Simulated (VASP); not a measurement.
# CoNiO2 (P4/mmm) in VASP: notebook

The runs below take CoNiO2 through single point, with PBE+D3(BJ).

Program: VASP 6.6.1. These are calculated values, not measurements. Logs are shortened: lines on timing, memory, paths and dates and some standing lists are left out, and cuts for length are marked.

**1. The cell of the first run**

Symmetry: P4/mmm, No. 123, tetragonal system. The conventional cell has a = 2.951 Å, b = 2.951 Å, c = 4.397 Å, α = 90.00°, β = 90.00°, γ = 90.00°. Co (site symmetry 4/mmm) has 6 O at 2.09 to 2.20 Å within 2.8 Å. Ni (site symmetry 4/mmm) has 6 O at 2.09 to 2.20 Å within 2.8 Å. O (site symmetry 4/mmm) has 4 Ni at 2.09 Å and 2 Co at 2.20 Å within 2.8 Å. Within 2.8 Å of O (site symmetry 4/mmm) lie 4 Co at 2.09 Å and 2 Ni at 2.20 Å.

**2. Single point, PBE+D3(BJ), collinear spin, ferromagnetic start**

Input file INCAR:

```
SYSTEM = CoNiO2
ALGO = Normal
EDIFF = 1E-6
ENCUT = 600
GGA = PE
GGA_COMPAT = .FALSE.
ISIF = 2
ISMEAR = 1
ISPIN = 2
IVDW = 12
LASPH = .TRUE.
LCHARG = .FALSE.
LMAXMIX = 4
LORBIT = 11
LREAL = .FALSE.
LWAVE = .FALSE.
MAGMOM = 2.5 1.5 0 0
NBANDS = 28
NELM = 200
PREC = Accurate
SIGMA = 0.02
```

Input file KPOINTS:

```
k-points
0
G
  7 7 5
  0 0 0
```

Input file POSCAR:

```
CoNiO2
1.0
    2.9508592753      0.0000000000      0.0000000000
    0.0000000000      2.9508592753      0.0000000000
    0.0000000000      0.0000000000      4.3969011350
Co Ni O
1 1 2
Direct
    0.5000000000      0.5000000000      0.5000000000
    0.0000000000      0.0000000000      0.0000000000
    0.5000000000      0.5000000000      0.0000000000
    0.0000000000      0.0000000000      0.5000000000
```

Potentials or basis: VASP PAW PBE potentials, release 64 (Co, Ni, O).

Started as:

```bash
$ cat potpaw_PBE.64/Co/POTCAR potpaw_PBE.64/Ni/POTCAR potpaw_PBE.64/O/POTCAR > POTCAR
$ mpirun -np 1 vasp_std > vasp.out
```

OUTCAR:

```text
SYSTEM = CoNiO2
   EDIFF = 1E-6
   ENCUT = 600
   GGA = PE
   ISIF = 2
   ISMEAR = 1
   ISPIN = 2
   IVDW = 12
   LASPH = .TRUE.
   LORBIT = 11
   LREAL = .FALSE.
   NELM = 200
   PREC = Accurate
 IVDW          = 12

 ion  position               nearest neighbor table
   1  0.500  0.500  0.500-   4 2.09   4 2.09   4 2.09   4 2.09   3 2.20   3 2.20   2 3.03   2 3.03
                             2 3.03   2 3.03   2 3.03   2 3.03   2 3.03   2 3.03
   2  0.000  0.000  0.000-   3 2.09   3 2.09   3 2.09   3 2.09   4 2.20   4 2.20   1 3.03   1 3.03
                             1 3.03   1 3.03   1 3.03   1 3.03   1 3.03   1 3.03
   3  0.500  0.500  0.000-   2 2.09   2 2.09   2 2.09   2 2.09   1 2.20   1 2.20
   4  0.000  0.000  0.500-   1 2.09   1 2.09   1 2.09   1 2.09   2 2.20   2 2.20

  LATTYP: Found a simple tetragonal cell.
 ALAT       =     2.9508592753
 C/A-ratio  =     1.4900409422

  Lattice vectors:

 A1 = (   2.9508592753,   0.0000000000,   0.0000000000)
 A2 = (   0.0000000000,   2.9508592753,   0.0000000000)
 A3 = (   0.0000000000,   0.0000000000,   4.3969011350)

Analysis of symmetry for initial positions (statically):
=====================================================================
 Subroutine PRICEL returns:
 Original cell was already a primitive cell.

 Routine SETGRP: Setting up the symmetry group for a
 simple tetragonal supercell.

 Subroutine GETGRP returns: Found 16 space group operations
 (whereof 16 operations were pure point group operations)
 out of a pool of 16 trial point group operations.

The static configuration has the point symmetry D_4h.

Analysis of symmetry for dynamics (positions and initial velocities):
=====================================================================
 Subroutine PRICEL returns:
 Original cell was already a primitive cell.

 Routine SETGRP: Setting up the symmetry group for a
 simple tetragonal supercell.

 Subroutine GETGRP returns: Found 16 space group operations
 (whereof 16 operations were pure point group operations)
 out of a pool of 16 trial point group operations.

The dynamic configuration has the point symmetry D_4h.

Analysis of structural, dynamic, and magnetic symmetry:
=====================================================================
 Subroutine PRICEL returns:
 Original cell was already a primitive cell.

 Routine SETGRP: Setting up the symmetry group for a
 simple tetragonal supercell.

 Subroutine GETGRP returns: Found 16 space group operations
 (whereof 16 operations were pure point group operations)
 out of a pool of 16 trial point group operations.

The overall configuration has the point symmetry D_4h.

 Subroutine INISYM returns: Found 16 space group operations
 (whereof 16 operations are pure point group operations),
 and found     1 'primitive' translations

[... 132 lines left out ...]
  volume of cell :       38.29
 maximum number of plane-waves:      1297
 NGX is ok and might be reduce to    24

 number of electron      30.9999980 magnetization       4.3492044

 Free energy of the ion-electron system (eV)
  ---------------------------------------------------
  ext. energy  EPLUGINS =         0.00000000
  ---------------------------------------------------
  free energy    TOTEN  =       -24.49472307 eV

  energy without entropy =      -24.49450979  energy(sigma->0) =      -24.49465198

 E-fermi :   7.5585     XC(G=0): -12.4214

 val. band max:        7.5570676241   @ k =   0.2857   0.1429   0.4000
 cond. band min:       7.5690442605   @ k =   0.4286   0.1429   0.4000
 fundamental gap:      0.0119766364
 Fermi energy:         7.5585269615

 spin component 1

 k-point     1 :       0.0000    0.0000    0.0000
  band No.  band energies     occupation
      1     -12.5600      1.00000
      2     -11.3298      1.00000
      3       0.8588      1.00000
      4       3.4527      1.00000
      5       3.4527      1.00000
      6       3.6492      1.00000
[... 709 lines left out ...]
     26      22.1629      0.00000
     27      28.0375      0.00000

 [... further k-points ...]

 spin component 2

 k-point     1 :       0.0000    0.0000    0.0000
  band No.  band energies     occupation
      1     -12.1372      1.00000
      2     -10.8661      1.00000
      3       1.2035      1.00000
      4       3.8682      1.00000
      5       3.8682      1.00000
      6       4.9771      1.00000
[... 709 lines left out ...]
     26      22.6786      0.00000
     27      28.4402      0.00000

 [... further k-points ...]

 [bands above 27 left out]

------------------------ aborting loop because EDIFF is reached ----------------------------------------

 Edisp (eV)   -1.02780

 E8    (eV) :    -0.3933

  FORCE on cell =-STRESS in cart. coord.  units (eV):
  Direction    XX          YY          ZZ          XY          YZ          ZX
  --------------------------------------------------------------------------------------
  -------------------------------------------------------------------------------------
  Total      -0.04702    -0.04702    -0.06613     0.00000    -0.00000    -0.00000
  in kB      -1.96770    -1.96770    -2.76738     0.00000    -0.00000    -0.00000
  external pressure =       -2.23 kB  Pullay stress =        0.00 kB

 VOLUME and BASIS-vectors are now :
 -----------------------------------------------------------------------------
  energy-cutoff  :      600.00
  volume of cell :       38.29
      direct lattice vectors                 reciprocal lattice vectors
     2.950859275  0.000000000  0.000000000     0.338884341  0.000000000  0.000000000
     0.000000000  2.950859275  0.000000000     0.000000000  0.338884341  0.000000000
     0.000000000  0.000000000  4.396901135     0.000000000  0.000000000  0.227432905

 POSITION                                       TOTAL-FORCE (eV/Angst)
 -----------------------------------------------------------------------------------
      1.47543      1.47543      2.19845         0.000000      0.000000      0.000000
      0.00000      0.00000      0.00000         0.000000      0.000000      0.000000
      1.47543      1.47543      0.00000         0.000000      0.000000      0.000000
      0.00000      0.00000      2.19845         0.000000      0.000000      0.000000
 -----------------------------------------------------------------------------------
    total drift:                                0.000000     -0.000000     -0.000000

  FREE ENERGIE OF THE ION-ELECTRON SYSTEM (eV)
  ---------------------------------------------------
  free  energy   TOTEN  =       -25.5225224963 eV

  energy  without entropy=      -25.5223092186  energy(sigma->0) =      -25.52245140

 total charge

# of ion       s       p       d       tot
------------------------------------------
    1        0.297   0.361   7.163   7.821
    2        0.317   0.371   8.245   8.933
    3        1.553   3.405   0.000   4.959
    4        1.557   3.409   0.000   4.966
--------------------------------------------------
tot          3.724   7.547  15.408  26.679

 magnetization (x)

# of ion       s       p       d       tot
------------------------------------------
    1        0.020   0.018   2.296   2.334
    2        0.014   0.014   1.413   1.441
    3        0.026   0.187   0.000   0.213
    4        0.027   0.246   0.000   0.272
--------------------------------------------------
tot          0.086   0.464   3.710   4.260
```

It took 1.7 min on 1 thread of Intel Xeon 8481C, shared host; peak memory 0.23 GiB.

Results:

* Free energy: -25.5225 eV
* Pressure: -0.2 GPa
* Net moment: 4.35 μB per cell
* Site moments: Co +2.33; Ni +1.44; O +0.21, +0.27 μB
* Valence electrons inside the program's atomic spheres: Co 7.82; Ni 8.93; O 4.96, 4.97
* Dispersion energy per atom: -0.257 eV

Stress tensor (GPa, compression positive):
```
-0.20  0.00  0.00
 0.00 -0.20  0.00
 0.00  0.00 -0.28
```

Caveat: three body term missing; semilocal functionals often make such compounds metallic where correlation or magnetic order opens a gap, which also shifts bond lengths. With open d or f shells a metallic result of PBE can be an artefact of self-interaction; +U or a hybrid may open a gap.

**3. Single point, PBE+D3(BJ), collinear spin, ferromagnetic start**

This run uses another cell than the first one, of 9.59 Å³/atom.

Input file INCAR:

```
PREC     = Accurate       # precision mode
ENCUT    = 600            # plane-wave cutoff, eV
EDIFF    = 1E-6           # SCF threshold, eV
ISMEAR   = 1              # smearing method
SIGMA    = 0.02           # smearing width, eV
LREAL    = F              # projectors in reciprocal space
LASPH    = T              # aspherical terms in the spheres
NELM     = 200            # most SCF steps
ALGO     = Normal         # electronic algorithm
ISIF     = 2              # what is computed and relaxed
LWAVE    = F              # write WAVECAR
LCHARG   = F              # write CHGCAR
ISPIN    = 2              # spin polarisation
MAGMOM   = 2.5 1.5 0 0    # initial moments
LORBIT   = 11             # projections on sites
LMAXMIX  = 4              # l up to which the mixer works
GGA      = PE             # functional
IVDW     = 12             # dispersion correction
NBANDS   = 28             # bands
GGA_COMPAT= F
```

Input file KPOINTS:

```
Automatic mesh
0
Gamma
  7 7 5
```

Input file POSCAR:

```
CoNiO2
1.0
    3.0143330000      0.0000000000      0.0000000000
    0.0000000000      3.0143330000      0.0000000000
    0.0000000000      0.0000000000      4.2222850000
Co Ni O
1 1 2
Direct
    0.5000000000      0.5000000000      0.5000000000
    0.0000000000      0.0000000000      0.0000000000
    0.5000000000      0.5000000000      0.0000000000
    0.0000000000      0.0000000000      0.5000000000
```

Potentials or basis: VASP PAW PBE potentials, release 64 (Co, Ni, O).

Started as:

```bash
$ cat potpaw_PBE.64/Co/POTCAR potpaw_PBE.64/Ni/POTCAR potpaw_PBE.64/O/POTCAR > POTCAR
$ mpirun -np 1 vasp_std > vasp.out
```

Wall time 1.9 min (1 thread of Intel Xeon 8481C, shared host); peak memory 0.23 GiB.

Results (log left out):

```
Free energy                                           : -25.4928 eV
Pressure                                              : -7.8 GPa
Net moment                                            : 4.04 μB per cell
Site moments                                          : Co +2.32; Ni +1.24; O +0.19, +0.22 μB
Valence electrons inside the program's atomic spheres : Co 7.81; Ni 8.94; O 4.95, 4.96
Dispersion energy per atom                            : -0.257 eV
```

Stress tensor (GPa, compression positive):
```
-8.57  0.00  0.00
 0.00 -8.57  0.00
 0.00  0.00 -6.19
```

Levels at points of the mesh, in eV from the Fermi level:
Spin up:
| k point | band 16 | band 17 | band 18 | band 19 | band 20 | band 21 |
| --- | --- | --- | --- | --- | --- | --- |
| (0.00, 0.00, 0.00) | -1.94 | -1.44 | -1.44 | 1.17 | 5.92 | 10.16 |
Spin down:
```tsv
k point	band 11	band 12	band 13	band 14	band 15	band 16
(0.00, 0.00, 0.00)	-1.48	-1.20	-0.48	-0.37	-0.15	-0.15
```

Caveat: three body term missing; the cell stands under tension; semilocal functionals often make such compounds metallic where correlation or magnetic order opens a gap, which also shifts bond lengths.
